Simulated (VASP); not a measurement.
Here is a VASP 6.6.1 calculation.

INCAR

```
PREC = Accurate
ENCUT = 600
EDIFF = 1E-6
ISMEAR = 0
SIGMA = 0.1
LREAL = F
LASPH = T
NELM = 120
ALGO = Normal
ISIF = 2
LWAVE = F
LCHARG = T
GGA = PE
LELF = T
LVHAR = T
NBANDS = 15
GGA_COMPAT = F
```

KPOINTS

```
Automatic mesh
0
Gamma
  6 6 4
```

File POSCAR:

```
Be2AlI
1.0
    3.5408508182      0.0000000000      0.0000000000
    0.0000000000      3.5408508182      0.0000000000
    0.0000000000      0.0000000000      6.7598619933
Be Al I
2 1 1
Direct
    0.5000000000      0.0000000000      0.7552722324
    0.0000000000      0.5000000000      0.2447277676
    0.5000000000      0.5000000000      0.0000000000
    0.0000000000      0.0000000000      0.5000000000
```

Potentials or basis: VASP PAW PBE potentials, release 64 (Be, Al, I).

Launch:

```sh
$ cat potpaw_PBE.64/Be/POTCAR potpaw_PBE.64/Al/POTCAR potpaw_PBE.64/I/POTCAR > POTCAR
$ mpirun -np 1 vasp_std > vasp.out
```

(1) Predict the pressure.

(2) Estimate the band gap on the k mesh.

(3) Estimate the largest force.

Results:

(1) 0.1 GPa.

(2) zero (bands 7 and 8 overlap by 3.78 eV).

(3) 0.019 eV/Å.

Caveat: spin-orbit coupling is left out, which moves the levels of the heavy elements.

The PBE single point behind this (4 atoms in its input) took 38 s of wall time on one MPI rank of Intel Xeon (Emerald Rapids). The host was shared with other jobs.
